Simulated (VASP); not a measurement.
# ZrS2 in VASP: settings compared

The runs below take ZrS2 through single point, with LDA, PBE.

All numbers are computed with VASP 6.6.1; they aren't measurements. Logs are shortened: lines on timing, memory, paths and dates and some standing lists are left out, and cuts for length are marked.

## Step 1: The cell of the first run

Symmetry: P-3m1, No. 164, trigonal system. The conventional cell has a = 3.691 Å, b = 3.691 Å, c = 6.041 Å, α = 90.00°, β = 90.00°, γ = 120.00°. Within 3.4 Å of Zr (site symmetry -3m) lie 6 S at 2.57 Å. Within 3.4 Å of S (site symmetry 3m) lie 3 Zr at 2.57 Å.

## Step 2: Single point, LDA

Input file INCAR:

```
SYSTEM = ZrS2
  PREC = Accurate
  ENCUT = 500
  EDIFF = 1E-6
  ISMEAR = 0
  SIGMA = 0.1
  LREAL = .FALSE.
  LASPH = .TRUE.
  NELM = 120
  ALGO = Normal
  ISIF = 2
  LWAVE = .FALSE.
  LCHARG = .TRUE.
  LELF = .TRUE.
  LVHAR = .TRUE.
  NBANDS = 19
  GGA_COMPAT = .FALSE.
```

Input file KPOINTS:

```
Automatic mesh
0
G
  2 2 1
  0 0 0
```

Input file POSCAR:

```
ZrS2
1.0
    3.6913825498      0.0000000000      0.0000000000
   -1.8456912749      3.1968310632      0.0000000000
    0.0000000000      0.0000000000      6.0410770100
Zr S
1 2
Direct
    0.0000000000      0.0000000000      0.0000000000
    0.6666666667      0.3333333333      0.7620900300
    0.3333333333      0.6666666667      0.2379099700
```

Potentials or basis: VASP PAW LDA potentials, release 64 (Zr_sv, S).

Command:

```sh
$ cat potpaw_LDA.64/Zr_sv/POTCAR potpaw_LDA.64/S/POTCAR > POTCAR
$ mpirun -np 1 vasp_std > vasp.out
```

OUTCAR:

```text
SYSTEM = ZrS2
   PREC = Accurate
   ENCUT = 500
   EDIFF = 1E-6
   ISMEAR = 0
   LREAL = .FALSE.
   LASPH = .TRUE.
   NELM = 120
   ISIF = 2

 ion  position               nearest neighbor table
   1  0.000  0.000  0.000-   2 2.57   3 2.57   3 2.57   2 2.57   2 2.57   3 2.57
   2  0.667  0.333  0.762-   1 2.57   1 2.57   1 2.57
   3  0.333  0.667  0.238-   1 2.57   1 2.57   1 2.57

  LATTYP: Found a hexagonal cell.
 ALAT       =     3.6913825498
 C/A-ratio  =     1.6365350728

  Lattice vectors:

 A1 = (   3.6913825498,   0.0000000000,   0.0000000000)
 A2 = (  -1.8456912749,   3.1968310632,   0.0000000000)
 A3 = (   0.0000000000,   0.0000000000,   6.0410770100)

Analysis of symmetry for initial positions (statically):
=====================================================================
 Subroutine PRICEL returns:
 Original cell was already a primitive cell.

 Routine SETGRP: Setting up the symmetry group for a
 hexagonal supercell.

 Subroutine GETGRP returns: Found 12 space group operations
 (whereof 12 operations were pure point group operations)
 out of a pool of 24 trial point group operations.

The static configuration has the point symmetry D_3d.

Analysis of symmetry for dynamics (positions and initial velocities):
=====================================================================
 Subroutine PRICEL returns:
 Original cell was already a primitive cell.

 Routine SETGRP: Setting up the symmetry group for a
 hexagonal supercell.

 Subroutine GETGRP returns: Found 12 space group operations
 (whereof 12 operations were pure point group operations)
 out of a pool of 24 trial point group operations.

The dynamic configuration has the point symmetry D_3d.

 Subroutine INISYM returns: Found 12 space group operations
 (whereof 12 operations are pure point group operations),
 and found     1 'primitive' translations

----------------------------------------------------------------------------------------

                                     Primitive cell

  volume of cell :      71.2891

  direct lattice vectors                    reciprocal lattice vectors
     3.691382550  0.000000000  0.000000000     0.270901210  0.156404887  0.000000000
    -1.845691275  3.196831063  0.000000000     0.000000000  0.312809773  0.000000000
     0.000000000  0.000000000  6.041077010     0.000000000  0.000000000  0.165533397

  length of vectors
     3.691382550  3.691382550  6.041077010     0.312809773  0.312809773  0.165533397

  position of ions in fractional coordinates (direct lattice)
     0.000000000  0.000000000  0.000000000
     0.666666667  0.333333333  0.762090030
     0.333333333  0.666666667  0.237909970

  ion indices of the primitive-cell ions
   primitive index   ion index
                 1           1
                 2           2
                 3           3

----------------------------------------------------------------------------------------

 KPOINTS: Automatic mesh

Automatic generation of k-mesh.
 Grid dimensions read from file:
 generate k-points for:    2    2    1

 Generating k-lattice:

  Cartesian coordinates                     Fractional coordinates (reciprocal lattice)
     0.135450605  0.078202443  0.000000000     0.500000000 -0.000000000  0.000000000
     0.000000000  0.156404887  0.000000000     0.000000000  0.500000000  0.000000000
     0.000000000  0.000000000  0.165533397     0.000000000  0.000000000  1.000000000

  Length of vectors
     0.156404887  0.156404887  0.165533397

  Shift w.r.t. Gamma in fractional coordinates (k-lattice)
     0.000000000  0.000000000  0.000000000

 Subroutine IBZKPT returns following result:
 ===========================================

 Found      2 irreducible k-points:

 Following reciprocal coordinates:
            Coordinates               Weight
  0.000000  0.000000  0.000000      1.000000
  0.500000  0.000000  0.000000      3.000000
   k-points           NKPTS =      2   k-points in BZ     NKDIM =      2   number of bands    NBANDS=     19
   number of dos      NEDOS =    301   number of ions     NIONS =      3
   total plane-waves  NPLWV =  37632
   dimension x,y,z NGX =    28 NGY =   28 NGZ =   48
   dimension x,y,z NGXF=    56 NGYF=   56 NGZF=   96
   ions per type =               1   2
   NGX,Y,Z   is equivalent  to a cutoff of  12.61, 12.61, 13.21 a.u.
   NGXF,Y,Z  is equivalent  to a cutoff of  25.22, 25.22, 26.42 a.u.
 SYSTEM =  ZrS2
   PREC   = accura    normal or accurate (medium, high low for compatibility)
   ISTART =      0    job   : 0-new  1-cont  2-samecut
   ICHARG =      2    charge: 1-file 2-atom 10-const
   ISPIN  =      1    spin polarized calculation?
   LNONCOLLINEAR =      F non collinear calculations
   LSORBIT =      F    spin-orbit coupling
   LASPH  =      T    aspherical Exc in radial PAW
   ENCUT  =  500.0 eV  36.75 Ry    6.06 a.u.   6.73  6.73 11.01*2*pi/ulx,y,z
   NELM   =    120;   NELMIN=  2; NELMDL= -5     # of ELM steps
   EDIFF  = 0.1E-05   stopping-criterion for ELM
   LREAL  =      F    real-space projection
[... 7 lines left out ...]
   TEBEG  =    0.0;   TEEND  =   0.0 temperature during run
   PSTRESS=    0.0 pullay stress
   NELECT =      24.0000    total number of electrons
   NUPDOWN=      -1.0000    fix difference up-down
   EMIN   =  10.00;   EMAX   =-10.00  energy-range for DOS
   EFERMI =   0.00;   METHOD = LEGACY
   ISMEAR =     0;   SIGMA  =   0.10  broadening in eV -4-tet -1-fermi 0-gaus
   EFERMI_NEDOS =   21; number of points for ismear=-14 and -15
   IALGO  =     38    algorithm
   IMIX   =      4    mixing-type and parameters
     AMIX     =   0.40;   BMIX     =  1.00
     AMIX_MAG =   1.60;   BMIX_MAG =  1.00
  volume/ion in A,a.u.               =      23.76       160.36
  Fermi-wavevector in a.u.,A,eV,Ry     =   1.138861  2.152136 17.646828  1.297005
  Thomas-Fermi vector in A             =   2.275565
   LORBIT       =      0    0 simple, 1 ext, 2 COOP (PROOUT), +10 PAW based schemes
   GGA     = CA    functional components
   LHFCALC =     F    Hartree Fock is set to
   AEXX    =    0.0000 exact exchange contribution
   IVDW    =     0    specifies the selected vdW correction
   LEPSILON=     F    determine dielectric tensor
   LRPA    =     F    only Hartree local field effects (RPA)
 non-spin polarized calculation
 Gauss-broadening in eV      SIGMA  =   0.10
  energy-cutoff  :      500.00
  volume of cell :       71.29
 maximum number of plane-waves:      1818
 NGX is ok and might be reduce to    28
   NGX = 13   NGY = 13   NGZ = 23

 number of electron      23.9999999 magnetization

 Free energy of the ion-electron system (eV)
  ---------------------------------------------------
  ext. energy  EPLUGINS =         0.00000000
  ---------------------------------------------------
  free energy    TOTEN  =       -22.49781009 eV

  energy without entropy =      -22.49781009  energy(sigma->0) =      -22.49781009

 E-fermi :   4.4891     XC(G=0):  -9.6849

 val. band max:        4.0604678299   @ k =   0.0000   0.0000   0.0000
 cond. band min:       4.9267464748   @ k =   0.5000   0.0000   0.0000
 fundamental gap:      0.8662786449
 Fermi energy:         4.4891247744

 k-point     1 :       0.0000    0.0000    0.0000
  band No.  band energies     occupation
      1     -45.0719      2.00000
      2     -23.3240      2.00000
      3     -23.0899      2.00000
      4     -23.0899      2.00000
      5      -8.4235      2.00000
      6      -6.9869      2.00000
[... 11 lines left out ...]
     18       9.4828      0.00000
     19       9.6983      0.00000

 k-point     2 :       0.5000    0.0000    0.0000
  band No.  band energies     occupation
      1     -45.0543      2.00000
      2     -23.3340      2.00000
      3     -23.2711      2.00000
      4     -23.1434      2.00000
      5      -7.4326      2.00000
      6      -6.9945      2.00000
[... 11 lines left out ...]
     18      10.5362      0.00000
     19      11.7575      0.00000

------------------------ aborting loop because EDIFF is reached ----------------------------------------

  FORCE on cell =-STRESS in cart. coord.  units (eV):
  Direction    XX          YY          ZZ          XY          YZ          ZX
  --------------------------------------------------------------------------------------
  -------------------------------------------------------------------------------------
  Total       -0.1217702     -0.1217702     -3.6345108      0.0000000      0.0000000      0.0000000
  in kB       -2.7367076     -2.7367076    -81.6833308      0.0000000      0.0000000      0.0000000
  external PRESSURE =     -29.0522486 kB  Pullay stress =       0.0000000 kB

 VOLUME and BASIS-vectors are now :
 -----------------------------------------------------------------------------
  energy-cutoff  :      500.00
  volume of cell :       71.29
      direct lattice vectors                 reciprocal lattice vectors
     3.691382550  0.000000000  0.000000000     0.270901210  0.156404887  0.000000000
    -1.845691275  3.196831063  0.000000000     0.000000000  0.312809773  0.000000000
     0.000000000  0.000000000  6.041077010     0.000000000  0.000000000  0.165533397

 POSITION                                       TOTAL-FORCE (eV/Angst)
 -----------------------------------------------------------------------------------
      0.00000      0.00000      0.00000        -0.000000      0.000000      0.000000
      1.84569      1.06561      4.60384        -0.000000      0.000000      0.697174
     -0.00000      2.13122      1.43723         0.000000     -0.000000     -0.697174
 -----------------------------------------------------------------------------------
    total drift:                                0.000000      0.000000      0.000000

  FREE ENERGIE OF THE ION-ELECTRON SYSTEM (eV)
  ---------------------------------------------------
  free  energy   TOTEN  =       -22.4978100909 eV

  energy  without entropy=      -22.4978100905  energy(sigma->0) =      -22.49781009
```

Run time: 4.4 s. Hardware: 1 thread of AMD EPYC 9R14, shared host; peak memory 0.12 GiB.

Results:

```yaml
Free_energy: -22.4978 eV
Pressure: -2.9 GPa
Largest_force: 0.697 eV/Å
Band_gap_on_the_k_mesh: 0.87 eV, indirect (least direct gap 1.20 eV)
```

Forces in eV/Å, atoms in the order of the input:
```
Zr   0.000  0.000  0.000
S    0.000  0.000  0.697
S    0.000  0.000 -0.697
```

Levels at points of the mesh, in eV from the valence-band top:
| k point | band 8 | band 9 | band 10 | band 11 | band 12 | band 13 | band 14 | band 15 | band 16 | band 17 |
| --- | --- | --- | --- | --- | --- | --- | --- | --- | --- | --- |
| (0.00, 0.00, 0.00) | -2.85 | -2.85 | -0.03 | -0.03 | 0.00 | 1.20 | 1.20 | 2.02 | 4.84 | 4.84 |
| (0.50, 0.00, 0.00) | -2.60 | -2.53 | -2.46 | -1.68 | -1.15 | 0.87 | 2.85 | 3.11 | 5.47 | 5.63 |

Caveat: the k points lie up to 1.04 Å⁻¹ apart. A k mesh can miss the band edges.

(Continued in part 2 of 2.)
